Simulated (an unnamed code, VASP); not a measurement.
Te: VASP beside the unnamed code

```
Te
1.0
     2.22688    1.28569    1.68373
    -2.22688    1.28569    1.68373
     0.00000   -2.57138    1.68373
Te
1
Direct
  0.50000 0.50000 0.50000
```

Alike in both runs: task single point; functional PBEsol; k mesh 15 × 15 × 15; occupations gaussian, width 0.1 eV; no spin polarisation.

|  | VASP | unnamed code |
| --- | --- | --- |
| version | VASP 6.6.1 | unnamed code |
| potentials or method | VASP PAW PBE potentials, release 64 (Te) | scalar-relativistic, plane waves, PAW |
| plane-wave cutoff (eV) | 520 | 420 |
| valence electrons in the cell | 6 | 16 |

|  | VASP | unnamed code | unnamed code less VASP |
| --- | --- | --- | --- |
| gap on the k mesh at the Fermi level (eV) | none | none | - |
| pressure (GPa) | 5.1 | 5.0 | -0.10 |
| traceless stress, the component that is largest in VASP (GPa) | -0.35 | -0.33 | +0.016 |

VASP's potentials were made for PBE, not for PBEsol. A gap of «none» marks a metal or a gap that the smearing closes. The functional is the same, so the differences come from potentials, cutoffs and numerics. VASP's potentials hold 6 valence electrons a cell and the unnamed code's 16, so a difference there can come from the potentials and not from the codes.

Spin-orbit coupling is off throughout.

Time and hardware:

- unnamed code: 9.5 s of wall time on 1 thread (processor not recorded), started by `dft run input.yaml --threads 1 --pin off --max-ram 1331MiB --backend cpu --events-out ev --progress --plain --runs-dir out`.

Each run was timed once on a shared host, so it is rough. A run may also have computed things that aren't shown. The unnamed code was a development build.
